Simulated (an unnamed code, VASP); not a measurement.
## NbAs in VASP and in the unnamed code

```xyz
8
Lattice="-2.4275 -0.0024 -2.4282 -2.4657 -5.9256 2.4707 -2.4607 5.9345 2.4544" Properties=species:S:1:pos:R:3 pbc="T T T"
Nb   -5.5255   -2.7105    3.0992
Nb   -1.8473    0.2512    1.8465
Nb   -4.2774   -5.6812   -0.5734
Nb   -5.5230    3.2195    3.0910
As   -4.2948   -4.6910    1.8705
As   -0.6165   -1.7293    0.6181
As   -3.0797   -1.7248    3.0806
As   -4.2923    1.2390    1.8624
```

Change from the starting cell: zinc blende type (F-43m, No. 216); cell x4, atoms moved at random (sigma 0.15 Å) and cell strained at random (1.5 %), then relaxed without symmetry.

Alike in both runs: functional PBE; k mesh 6 × 4 × 4; occupations gaussian, width 0.1 eV; no spin polarisation.

The unnamed code relaxed the structure, and its values are those at the end. VASP's run is a single point on that final structure, the one shown.

```csv
,VASP,unnamed code
version,VASP 6.6.1,unnamed code
potentials or method,"VASP PAW PBE potentials, release 64 (Nb_sv, As)","scalar-relativistic, plane waves, PAW"
plane-wave cutoff (eV),520,420
valence electrons in the cell,72,112
```

```tsv
	VASP	unnamed code	unnamed code less VASP
gap on the k mesh at the Fermi level (eV)	none	none	-
pressure (GPa)	0.0	0.0	-0.01
```

A gap of «none» marks a metal or a gap that the smearing closes. VASP's potentials hold 72 valence electrons a cell and the unnamed code's 112, so a difference there can come from the potentials and not from the codes.

Run times:

|  | VASP | unnamed code |
| --- | --- | --- |
| wall time | not given | 6.6 min |
| run on | 1 core | 1 thread |
| processor | Intel Xeon 8259CL | Intel Xeon 6975P-C (Granite Rapids) |
| launch command | `mpirun -np 1 vasp_std > vasp.out` | `dft run input.yaml --threads 1 --pin off --max-ram 2560MiB --backend cpu --events-out ev --progress --plain --runs-dir out` |

Each run was timed once on a host shared with other jobs, which can slow it. The unnamed code's time covers its whole relaxation, of 11 steps. The unnamed code was a development build.
